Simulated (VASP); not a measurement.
# Mg (P6/mmm) in VASP: single point with LDA

Aim: the single point of Mg with LDA.

All numbers are computed with VASP 6.6.1; they aren't measurements. Logs are shortened: lines on timing, memory, paths and dates and some standing lists are left out, and cuts for length are marked.

## 1. The cell of the first run

It takes space group P6/mmm (No. 191, hexagonal). Conventional cell: a = 3.085 Å, b = 3.085 Å, c = 3.523 Å, α = 90.00°, β = 90.00°, γ = 120.00°. Mg (site symmetry 6/mmm) has 8 Mg at 3.08 to 3.52 Å within 4.1 Å.

This isn't the form of Mg at room conditions, which is hcp.

## 2. Single point, LDA

Contents of INCAR:

```
ALGO = Normal ; EDIFF = 1E-6
ENCUT = 600 ; GGA_COMPAT = False
ISIF = 2 ; ISMEAR = -1
LASPH = True ; LCHARG = False
LREAL = False ; LWAVE = False
NBANDS = 7 ; NELM = 120
PREC = Accurate ; SIGMA = 0.01
```

Contents of KPOINTS:

```
k-points
0
Gamma
  9 9 7
```

Contents of POSCAR:

```
Mg
1.0
    3.0850000000      0.0000000000      0.0000000000
   -1.5425000000      2.6716880000      0.0000000000
    0.0000000000      0.0000000000      3.5230000000
Mg
1
Direct
    0.0000000000      0.0000000000      0.0000000000
```

Potentials or basis: VASP PAW LDA potentials, release 64 (Mg).

Launch:

```sh
> cat potpaw_LDA.64/Mg/POTCAR > POTCAR
> mpirun -np 1 vasp_std > vasp.out
```

OUTCAR:

```text
EDIFF = 1E-6
   ENCUT = 600
   ISIF = 2
   ISMEAR = -1
   LASPH = True
   LREAL = False
   NELM = 120
   PREC = Accurate

 ion  position               nearest neighbor table
   1  0.000  0.000  0.000-

  LATTYP: Found a hexagonal cell.
 ALAT       =     3.0850000000
 C/A-ratio  =     1.1419773096

  Lattice vectors:

 A1 = (   3.0850000000,   0.0000000000,   0.0000000000)
 A2 = (  -1.5425000000,   2.6716880000,   0.0000000000)
 A3 = (   0.0000000000,   0.0000000000,   3.5230000000)

Analysis of symmetry for initial positions (statically):
=====================================================================
 Subroutine PRICEL returns:
 Original cell was already a primitive cell.

 Routine SETGRP: Setting up the symmetry group for a
 hexagonal supercell.

 Subroutine GETGRP returns: Found 24 space group operations
 (whereof 24 operations were pure point group operations)
 out of a pool of 24 trial point group operations.

The static configuration has the point symmetry D_6h.

Analysis of symmetry for dynamics (positions and initial velocities):
=====================================================================
 Subroutine PRICEL returns:
 Original cell was already a primitive cell.

 Routine SETGRP: Setting up the symmetry group for a
 hexagonal supercell.

 Subroutine GETGRP returns: Found 24 space group operations
 (whereof 24 operations were pure point group operations)
 out of a pool of 24 trial point group operations.

The dynamic configuration has the point symmetry D_6h.

 Subroutine INISYM returns: Found 24 space group operations
 (whereof 24 operations are pure point group operations),
 and found     1 'primitive' translations

----------------------------------------------------------------------------------------

                                     Primitive cell

  volume of cell :      29.0371

  direct lattice vectors                    reciprocal lattice vectors
     3.085000000  0.000000000  0.000000000     0.324149109  0.187147601  0.000000000
    -1.542500000  2.671688000  0.000000000     0.000000000  0.374295202  0.000000000
     0.000000000  0.000000000  3.523000000     0.000000000  0.000000000  0.283848992

  length of vectors
     3.085000000  3.084999679  3.523000000     0.374295163  0.374295202  0.283848992

  position of ions in fractional coordinates (direct lattice)
     0.000000000  0.000000000  0.000000000

  ion indices of the primitive-cell ions
   primitive index   ion index
                 1           1

----------------------------------------------------------------------------------------

 KPOINTS: k-points

Automatic generation of k-mesh.
 Grid dimensions read from file:
 generate k-points for:    9    9    7

 Generating k-lattice:

  Cartesian coordinates                     Fractional coordinates (reciprocal lattice)
     0.036016568  0.020794178  0.000000000     0.111111111  0.000000000  0.000000000
     0.000000000  0.041588356  0.000000000     0.000000000  0.111111111  0.000000000
     0.000000000  0.000000000  0.040549856     0.000000000  0.000000000  0.142857143

  Length of vectors
     0.041588351  0.041588356  0.040549856

  Shift w.r.t. Gamma in fractional coordinates (k-lattice)
     0.000000000  0.000000000  0.000000000

 Subroutine IBZKPT returns following result:
 ===========================================

 Found     48 irreducible k-points:

 Following reciprocal coordinates:
            Coordinates               Weight
  0.000000  0.000000  0.000000      1.000000
  0.111111 -0.000000  0.000000      6.000000
  0.222222  0.000000  0.000000      6.000000
  0.333333  0.000000  0.000000      6.000000
  0.444444  0.000000  0.000000      6.000000
  0.111111  0.111111  0.000000      6.000000
[... 16 lines left out ...]
  0.333333  0.222222  0.142857     24.000000
  0.333333  0.333333  0.142857      4.000000
 [... further k-points ...]
   k-points           NKPTS =     48   k-points in BZ     NKDIM =     48   number of bands    NBANDS=      7
   number of dos      NEDOS =    301   number of ions     NIONS =      1
   total plane-waves  NPLWV =  21952
   dimension x,y,z NGX =    28 NGY =   28 NGZ =   28
   dimension x,y,z NGXF=    56 NGYF=   56 NGZF=   56
   ions per type =               1
   NGX,Y,Z   is equivalent  to a cutoff of  15.09, 15.09, 13.21 a.u.
   NGXF,Y,Z  is equivalent  to a cutoff of  30.18, 30.18, 26.43 a.u.
 SYSTEM =  unknown system
   PREC   = accura    normal or accurate (medium, high low for compatibility)
   ISTART =      0    job   : 0-new  1-cont  2-samecut
   ICHARG =      2    charge: 1-file 2-atom 10-const
   ISPIN  =      1    spin polarized calculation?
   LNONCOLLINEAR =      F non collinear calculations
   LSORBIT =      F    spin-orbit coupling
   LASPH  =      T    aspherical Exc in radial PAW
   ENCUT  =  600.0 eV  44.10 Ry    6.64 a.u.   6.16  6.16  7.04*2*pi/ulx,y,z
   NELM   =    120;   NELMIN=  2; NELMDL= -5     # of ELM steps
   EDIFF  = 0.1E-05   stopping-criterion for ELM
   LREAL  =      F    real-space projection
   EDIFFG = 0.1E-04   stopping-criterion for IOM
   NSW    =      0    number of steps for IOM
   IBRION =     -1    ionic relax: 0-MD 1-quasi-New 2-CG
   NFREE  =      0    steps in history (QN), initial steepest desc. (CG)
   ISIF   =      2    stress and relaxation
   ISYM   =      2    0-nonsym 1-usesym 2-fastsym
   POTIM  = 0.5000    time-step for ionic-motion
   TEBEG  =    0.0;   TEEND  =   0.0 temperature during run
   PSTRESS=    0.0 pullay stress
   NELECT =       2.0000    total number of electrons
   NUPDOWN=      -1.0000    fix difference up-down
   EMIN   =  10.00;   EMAX   =-10.00  energy-range for DOS
   EFERMI =   0.00;   METHOD = LEGACY
   ISMEAR =    -1;   SIGMA  =   0.01  broadening in eV -4-tet -1-fermi 0-gaus
   EFERMI_NEDOS =   21; number of points for ismear=-14 and -15
   IALGO  =     38    algorithm
   IMIX   =      4    mixing-type and parameters
     AMIX     =   0.40;   BMIX     =  1.00
     AMIX_MAG =   1.60;   BMIX_MAG =  1.00
  volume/ion in A,a.u.               =      29.04       195.95
  Fermi-wavevector in a.u.,A,eV,Ry     =   0.671069  1.268136  6.127155  0.450333
  Thomas-Fermi vector in A             =   1.746777
   LORBIT       =      0    0 simple, 1 ext, 2 COOP (PROOUT), +10 PAW based schemes
   GGA     = CA    functional components
   LHFCALC =     F    Hartree Fock is set to
   AEXX    =    0.0000 exact exchange contribution
   IVDW    =     0    specifies the selected vdW correction
   LEPSILON=     F    determine dielectric tensor
   LRPA    =     F    only Hartree local field effects (RPA)
 non-spin polarized calculation
  energy-cutoff  :      600.00
  volume of cell :       29.04
 maximum number of plane-waves:       986
 NGX is ok and might be reduce to    28

 number of electron       2.0000000 magnetization

 Free energy of the ion-electron system (eV)
  ---------------------------------------------------
  ext. energy  EPLUGINS =         0.00000000
  ---------------------------------------------------
  free energy    TOTEN  =        -1.48846077 eV

  energy without entropy =       -1.48812852  energy(sigma->0) =       -1.48829464

 E-fermi :   1.2625     XC(G=0):  -7.8711

 val. band max:        1.2619010733   @ k =   0.4444   0.1111   0.2857
 cond. band min:       1.3392885732   @ k =   0.2222   0.1111   0.4286
 fundamental gap:      0.0773874999
 Fermi energy:         1.2625256622

 k-point     1 :       0.0000    0.0000    0.0000
  band No.  band energies     occupation
      1      -4.6764      2.00000
      2       6.6640      0.00000
      3       7.2580      0.00000
      4      14.0474      0.00000
      5      14.0474      0.00000
      6      14.9733      0.00000
      7      14.9733      0.00000

 k-point     2 :       0.1111   -0.0000    0.0000
  band No.  band energies     occupation
      1      -4.4162      2.00000
      2       6.8913      0.00000
      3       7.4197      0.00000
      4      11.1436      0.00000
      5      12.7299      0.00000
      6      14.2722      0.00000
      7      16.7254      0.00000

 k-point     3 :       0.2222    0.0000    0.0000
  band No.  band energies     occupation
      1      -3.6398      2.00000
      2       7.0358      0.00000
      3       7.5744      0.00000
      4       8.6839      0.00000
      5      11.4667      0.00000
      6      13.0275      0.00000
      7      17.7488      0.00000

 k-point     4 :       0.3333    0.0000    0.0000
  band No.  band energies     occupation
      1      -2.3600      2.00000
      2       4.2924      0.00000
      3       8.7158      0.00000
      4       9.1079      0.00000
      5      10.6183      0.00000
      6      12.4061      0.00000
      7      14.8783      0.00000

 k-point     5 :       0.4444    0.0000    0.0000
  band No.  band energies     occupation
      1      -0.6033      2.00000
      2       1.6607      0.00000
      3       9.5347      0.00000
      4      10.1940      0.00000
      5      10.3178      0.00000
      6      12.3789      0.00000
      7      12.7891      0.00000

 k-point     6 :       0.1111    0.1111    0.0000
  band No.  band energies     occupation
      1      -3.8979      2.00000
      2       7.3465      0.00000
      3       7.5798      0.00000
      4       9.0906      0.00000
      5      10.6025      0.00000
      6      15.9559      0.00000
      7      16.0382      0.00000

 k-point     7 :       0.2222    0.1111    0.0000
  band No.  band energies     occupation
      1      -2.8698      2.00000
      2       5.8914      0.00000
      3       7.7464      0.00000
      4       8.2590      0.00000
      5      10.1808      0.00000
      6      14.8513      0.00000
      7      16.4055      0.00000

 k-point     8 :       0.3333    0.1111    0.0000
  band No.  band energies     occupation
      1      -1.3496      2.00000
      2       3.1046      0.00000
      3       7.3100      0.00000
      4       9.6315      0.00000
      5      11.1597      0.00000
      6      13.7433      0.00000
      7      13.9535      0.00000

 k-point     9 :       0.4444    0.1111    0.0000
  band No.  band energies     occupation
      1       0.4533      2.00000
      2       0.8619      2.00000
      3       7.1268      0.00000
      4      11.4505      0.00000
      5      11.4772      0.00000
      6      12.2251      0.00000
      7      13.2053      0.00000

 k-point    10 :       0.2222    0.2222    0.0000
  band No.  band energies     occupation
      1      -1.6009      2.00000
      2       4.7634      0.00000
      3       5.2735      0.00000
      4       9.4030      0.00000
      5      11.0647      0.00000
      6      15.2567      0.00000
      7      15.9385      0.00000

 k-point    11 :       0.3333    0.2222    0.0000
  band No.  band energies     occupation
      1       0.1372      2.00000
      2       2.3747      0.00000
      3       4.6098      0.00000
      4      11.0069      0.00000
      5      12.7108      0.00000
      6      13.0585      0.00000
      7      14.7746      0.00000
[... 51 lines left out ...]
 k-point    17 :       0.4444    0.0000    0.1429
  band No.  band energies     occupation
      1      -0.3777      2.00000
      2       1.8839      0.00000
      3       7.8015      0.00000
      4       9.6626      0.00000
      5      10.3918      0.00000
      6      11.5398      0.00000
      7      15.1713      0.00000

 k-point    18 :       0.1111    0.1111    0.1429
  band No.  band energies     occupation
      1      -3.6638      2.00000
      2       4.7147      0.00000
      3       9.2849      0.00000
      4       9.6215      0.00000
      5      11.7492      0.00000
      6      15.9964      0.00000
      7      16.0933      0.00000

 k-point    19 :       0.2222    0.1111    0.1429
  band No.  band energies     occupation
      1      -2.6375      2.00000
      2       5.4147      0.00000
      3       6.4734      0.00000
      4       8.5646      0.00000
      5      12.3357      0.00000
      6      14.1413      0.00000
      7      15.8089      0.00000

 k-point    20 :       0.3333    0.1111    0.1429
  band No.  band energies     occupation
      1      -1.1209      2.00000
      2       3.3126      0.00000
      3       6.8636      0.00000
      4       8.1586      0.00000
      5      11.6172      0.00000
      6      13.2792      0.00000
      7      15.2424      0.00000

 k-point    21 :       0.4444    0.1111    0.1429
  band No.  band energies     occupation
      1       0.6621      2.00000
      2       1.1026      2.00000
      3       7.1769      0.00000
      4       9.1947      0.00000
      5       9.6030      0.00000
      6      13.6107      0.00000
      7      15.5695      0.00000

 k-point    22 :       0.2222    0.2222    0.1429
  band No.  band energies     occupation
      1      -1.3714      2.00000
      2       4.9656      0.00000
      3       5.3250      0.00000
      4       7.4205      0.00000
      5      13.3761      0.00000
      6      13.6359      0.00000
      7      13.6591      0.00000

 k-point    23 :       0.3333    0.2222    0.1429
  band No.  band energies     occupation
      1       0.3601      2.00000
      2       2.5924      0.00000
      3       4.8023      0.00000
      4       8.8772      0.00000
      5      10.9868      0.00000
      6      13.0978      0.00000
      7      15.1498      0.00000

 k-point    24 :       0.3333    0.3333    0.1429
  band No.  band energies     occupation
      1       2.0924      0.00000
      2       2.0924      0.00000
      3       2.9225      0.00000
      4      10.6926      0.00000
      5      10.6926      0.00000
      6      10.8637      0.00000
      7      16.8171      0.00000

 [... further k-points ...]

------------------------ aborting loop because EDIFF is reached ----------------------------------------

  FORCE on cell =-STRESS in cart. coord.  units (eV):
  Direction    XX          YY          ZZ          XY          YZ          ZX
  --------------------------------------------------------------------------------------
  -------------------------------------------------------------------------------------
  Total       -0.2312864     -0.2312863     -0.9448097      0.0000000      0.0000000      0.0000000
  in kB      -12.7616581    -12.7616545    -52.1316393      0.0000000      0.0000000      0.0000000
  external PRESSURE =     -25.8849840 kB  Pullay stress =       0.0000000 kB

 VOLUME and BASIS-vectors are now :
 -----------------------------------------------------------------------------
  energy-cutoff  :      600.00
  volume of cell :       29.04
      direct lattice vectors                 reciprocal lattice vectors
     3.085000000  0.000000000  0.000000000     0.324149109  0.187147601  0.000000000
    -1.542500000  2.671688000  0.000000000     0.000000000  0.374295202  0.000000000
     0.000000000  0.000000000  3.523000000     0.000000000  0.000000000  0.283848992

 POSITION                                       TOTAL-FORCE (eV/Angst)
 -----------------------------------------------------------------------------------
      0.00000      0.00000      0.00000         0.000000      0.000000      0.000000
 -----------------------------------------------------------------------------------
    total drift:                               -0.000000     -0.000000      0.000000

  FREE ENERGIE OF THE ION-ELECTRON SYSTEM (eV)
  ---------------------------------------------------
  free  energy   TOTEN  =        -1.4884607690 eV

  energy  without entropy=       -1.4881285196  energy(sigma->0) =       -1.48829464
```

It took 5.7 s on 1 thread of Intel Xeon 8481C, shared host; peak memory 0.14 GiB.

What came out:

| Item | Value |
| --- | --- |
| Free energy | -1.4885 eV |
| Pressure | -2.6 GPa |
| Band gap on the k mesh | zero (bands 1 and 2 overlap by 3.83 eV) |

Levels at points of the mesh, in eV from the Fermi level:
```csv
k point,band 1,band 2,band 3,band 4
"(0.00, 0.00, 0.00)",-5.94,5.40,6.00,12.78
```

The gap in the log of VASP goes by the Fermi energy; the results here count the filled bands.